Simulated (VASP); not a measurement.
# Ca4IN2 (a cell with a defect) in VASP: single point with PBE

Aim: the single point of Ca4IN2 (a cell with a defect) with PBE.

Program: VASP 6.6.1. These are calculated values, not measurements. Logs are shortened: lines on timing, memory, paths and dates and some standing lists are left out, and cuts for length are marked.

## (1) The cell of the first run

The cell holds a defect, 7 atoms: a = 3.864 Å, b = 3.921 Å, c = 22.242 Å, α = 89.60°, β = 90.53°, γ = 59.41°.

## (2) Single point, PBE, collinear spin, ferromagnetic start

The input, INCAR:

```
SYSTEM = Ca4IN2
PREC = Accurate ; ENCUT = 520
EDIFF = 1E-6 ; ISMEAR = -1
SIGMA = 0.1 ; LREAL = .False.
LASPH = .True. ; NELM = 150
ALGO = Normal ; ISIF = 2
LWAVE = .False. ; LCHARG = .False.
ISPIN = 2 ; MAGMOM = 0.01 -0.49 -0.45 0.01 0 0.01 0
LORBIT = 11 ; GGA = PE
NBANDS = 42 ; NELECT = 56.0
```

The input, KPOINTS:

```
regular mesh
0
Gamma
  5 5 1
  0 0 0
```

The input, POSCAR:

```
Ca4IN2
1.0
    1.9005710000      3.3647840000     -0.0181600000
   -1.9571510000      3.3974500000      0.0136620000
   -0.1820610000     -0.0148600000     22.2415110000
I N Ca
1 2 4
Direct
    0.6757510000      0.6629650000      0.2517190000
    0.9933730000      0.0010000000      0.0015410000
    0.9861280000      0.9817940000      0.5016000000
    0.3574490000      0.3228710000      0.0823660000
    0.6765780000      0.6603010000      0.5808750000
    0.3426840000      0.3488180000      0.4160540000
    0.6474840000      0.6691080000      0.9168510000
```

Potentials or basis: VASP PAW PBE potentials, release 64 (I, N, Ca_sv).

Started as:

```sh
> cat potpaw_PBE.64/I/POTCAR potpaw_PBE.64/N/POTCAR potpaw_PBE.64/Ca_sv/POTCAR > POTCAR
> mpirun -np 1 vasp_std > vasp.out
```

OUTCAR:

```text
SYSTEM = Ca4IN2
   PREC = Accurate
   ENCUT = 520
   EDIFF = 1E-6
   ISMEAR = -1
   LREAL = .False.
   LASPH = .True.
   NELM = 150
   ISIF = 2
   ISPIN = 2
   LORBIT = 11
   GGA = PE
   NELECT = 56.0

 ion  position               nearest neighbor table
   1  0.676  0.663  0.252-
   2  0.993  0.001  0.002-
   3  0.986  0.982  0.502-
   4  0.357  0.323  0.082-
   5  0.677  0.660  0.581-
   6  0.343  0.349  0.416-
   7  0.647  0.669  0.917-

  LATTYP: Found a triclinic cell.
 ALAT       =     3.8579915418
 B/A-ratio  =     1.0016840231
 C/A-ratio  =     5.7652436128
 COS(alpha) =     0.0093063433
 COS(beta)  =     0.0164271902
 COS(gamma) =     0.4844361803

  Lattice vectors:

 A1 = (  -3.8577220000,   0.0326660000,   0.0318220000)
 A2 = (  -1.9005710000,  -3.3647840000,   0.0181600000)
 A3 = (  -0.1820610000,  -0.0148600000,  22.2415110000)

Analysis of symmetry for initial positions (statically):
=====================================================================
 Subroutine PRICEL returns:
 Original cell was already a primitive cell.

 Routine SETGRP: Setting up the symmetry group for a
 triclinic supercell.

 Subroutine GETGRP returns: Found  1 space group operations
 (whereof  1 operations were pure point group operations)
 out of a pool of  2 trial point group operations.

The static configuration has the point symmetry C_1 .

Analysis of symmetry for dynamics (positions and initial velocities):
=====================================================================
 Subroutine PRICEL returns:
 Original cell was already a primitive cell.

 Routine SETGRP: Setting up the symmetry group for a
 triclinic supercell.

 Subroutine GETGRP returns: Found  1 space group operations
 (whereof  1 operations were pure point group operations)
 out of a pool of  2 trial point group operations.

The dynamic configuration has the point symmetry C_1 .

Analysis of structural, dynamic, and magnetic symmetry:
=====================================================================
 Subroutine PRICEL returns:
 Original cell was already a primitive cell.

 Routine SETGRP: Setting up the symmetry group for a
 triclinic supercell.

 Subroutine GETGRP returns: Found  1 space group operations
 (whereof  1 operations were pure point group operations)
 out of a pool of  2 trial point group operations.

The overall configuration has the point symmetry C_1 .

[... 131 lines left out ...]
 NGX is ok and might be reduce to    30
   NGX = 15   NGY = 15   NGZ = 83

 number of electron      55.9999998 magnetization      -0.4242378

 Free energy of the ion-electron system (eV)
  ---------------------------------------------------
  ext. energy  EPLUGINS =         0.00000000
  ---------------------------------------------------
  free energy    TOTEN  =       -25.87357702 eV

  energy without entropy =      -25.66651966  energy(sigma->0) =      -25.77004834

 E-fermi :   0.8345     XC(G=0):  -6.6497

 val. band max:        0.8170018785   @ k =   0.0000   0.4000   0.0000
 cond. band min:       0.8362877492   @ k =   0.0000   0.2000   0.0000
 fundamental gap:      0.0192858706
 Fermi energy:         0.8345280401

 spin component 1

 k-point     1 :       0.0000    0.0000    0.0000
  band No.  band energies     occupation
      1     -41.2016      1.00000
      2     -41.1246      1.00000
      3     -41.0708      1.00000
      4     -40.9078      1.00000
      5     -22.1357      1.00000
      6     -22.1276      1.00000
[... 548 lines left out ...]
     39       4.0842      0.00000
     40       4.2160      0.00000
 Fermi energy:         0.8345280401

 spin component 2

 k-point     1 :       0.0000    0.0000    0.0000
  band No.  band energies     occupation
      1     -41.1973      1.00000
      2     -41.1247      1.00000
      3     -41.0638      1.00000
      4     -40.9078      1.00000
      5     -22.1317      1.00000
      6     -22.1230      1.00000
[... 548 lines left out ...]
     39       4.0882      0.00000
     40       4.1879      0.00000
 [bands above 40 left out]

------------------------ aborting loop because EDIFF is reached ----------------------------------------

  FORCE on cell =-STRESS in cart. coord.  units (eV):
  Direction    XX          YY          ZZ          XY          YZ          ZX
  --------------------------------------------------------------------------------------
  -------------------------------------------------------------------------------------
  Total       -8.7814781     -8.6441660    -31.6245112      0.1097876      0.0036940     -0.2003941
  in kB      -48.5046217    -47.7461762   -174.6784465      0.6064134      0.0204041     -1.1068798
  external PRESSURE =     -90.3097481 kB  Pullay stress =       0.0000000 kB

 VOLUME and BASIS-vectors are now :
 -----------------------------------------------------------------------------
  energy-cutoff  :      520.00
  volume of cell :      290.06
      direct lattice vectors                 reciprocal lattice vectors
     1.900571000  3.364784000 -0.018160000     0.260509428  0.150061306  0.002232695
    -1.957151000  3.397450000  0.013662000    -0.258003043  0.145720057 -0.002014562
    -0.182061000 -0.014860000 22.241511000     0.000371184  0.000033014  0.044964035

 POSITION                                       TOTAL-FORCE (eV/Angst)
 -----------------------------------------------------------------------------------
     -0.05904      4.52241      5.59540         0.003256     -0.000492      0.082598
      1.88574      3.34586      0.01625        -0.007521      0.000898      0.247863
     -0.13863      6.64625     11.15185         0.000512     -0.080035     -0.031123
      0.03245      2.29845      1.82986         0.009766      0.024407     -2.249232
     -0.11218      4.51125     12.91627        -0.049206      0.016732     -2.949284
     -0.10714      2.33197      9.25221         0.040119      0.063774      2.183996
     -0.24588      4.43828     20.38953         0.003074     -0.025284      2.715181
 -----------------------------------------------------------------------------------
    total drift:                                0.000216      0.000326     -0.000315

  FREE ENERGIE OF THE ION-ELECTRON SYSTEM (eV)
  ---------------------------------------------------
  free  energy   TOTEN  =       -25.8735770167 eV

  energy  without entropy=      -25.6665196561  energy(sigma->0) =      -25.77004834

 total charge

# of ion       s       p       d       tot
------------------------------------------
    1        1.523   2.650   0.007   4.179
    2        1.287   2.104   0.000   3.391
    3        1.287   2.105   0.000   3.392
    4        2.039   5.817   0.158   8.014
    5        2.051   5.817   0.158   8.026
    6        2.039   5.816   0.152   8.007
    7        2.052   5.818   0.142   8.012
--------------------------------------------------
tot         12.277  30.127   0.617  43.020

 magnetization (x)

# of ion       s       p       d       tot
------------------------------------------
    1        0.000   0.002   0.000   0.002
    2       -0.008  -0.308   0.000  -0.316
    3       -0.000   0.000   0.000   0.000
    4        0.004   0.000   0.002   0.007
    5       -0.000   0.000  -0.000  -0.000
    6       -0.000  -0.000  -0.000  -0.000
    7        0.002  -0.000   0.003   0.005
--------------------------------------------------
tot         -0.001  -0.306   0.004  -0.302
```

OSZICAR:

```text
N       E                     dE             d eps       ncg     rms          rms(c)
DAV:   1     0.485897944134E+03    0.48590E+03   -0.25235E+04  2288   0.114E+03
DAV:   2     0.138478554525E+02   -0.47205E+03   -0.45805E+03  2596   0.333E+02
DAV:   3    -0.320475656979E+02   -0.45895E+02   -0.45508E+02  3526   0.772E+01
[... 38 lines left out ...]
DAV:  42    -0.258735672405E+02   -0.25681E-04   -0.11736E-04  2586   0.411E-02    0.393E-02
DAV:  43    -0.258735726131E+02   -0.53726E-05   -0.17939E-05  2848   0.131E-02    0.308E-02
DAV:  44    -0.258735762244E+02   -0.36113E-05   -0.22107E-05  2558   0.138E-02    0.147E-02
DAV:  45    -0.258735766214E+02   -0.39710E-06   -0.14038E-05  2488   0.770E-03    0.119E-02
DAV:  46    -0.258735770167E+02   -0.39524E-06   -0.17483E-06  2256   0.454E-03
   1 F= -.25873577E+02 E0= -.25770048E+02  d E =-.207057E+00  mag=    -0.4250
```

Wall time 18 min (1 thread of Intel Xeon Platinum 8375C at 2.90GHz (Ice Lake), shared host); peak memory 0.64 GiB.

What came out:

| Property | Result |
| --- | --- |
| Free energy | -25.8736 eV |
| Largest force | 2.950 eV/Å |
| Net moment | -0.42 μB per cell |
| Site moments | I +0.00; N -0.32, +0.00; Ca +0.01, -0.00 (each value once) μB |
| Valence electrons inside the program's atomic spheres | I 4.18; N 3.39; Ca 8.01, 8.03 (each value once) |

Forces on the atoms (eV/Å):
```
I    0.003  0.000  0.083
N   -0.008  0.001  0.248
N    0.001 -0.080 -0.031
Ca   0.010  0.024 -2.249
Ca  -0.049  0.017 -2.949
Ca   0.040  0.064  2.184
Ca   0.003 -0.025  2.715
```

Levels at points of the mesh, in eV from the Fermi level:
Spin up:
```
           k point  band 26  band 27  band 28  band 29  band 30  band 31
(0.00, 0.00, 0.00)     0.00     0.14     0.19     0.26     0.33     0.34
```
Spin down:
| k point | band 24 | band 25 | band 26 | band 27 | band 28 | band 29 | band 30 | band 31 | band 32 | band 33 |
| --- | --- | --- | --- | --- | --- | --- | --- | --- | --- | --- |
| (0.00, 0.00, 0.00) | -0.96 | -0.46 | -0.44 | -0.03 | 0.00 | 0.26 | 0.27 | 0.34 | 0.89 | 1.83 |

Caveat: the k points lie up to 0.37 Å⁻¹ apart; the cell carries a net charge on a neutralising background, which shifts energy and pressure; the cell is charged against a uniform background, so pressure and absolute levels hang on convention; spin-orbit coupling is left out, which moves the levels of the heavy elements.
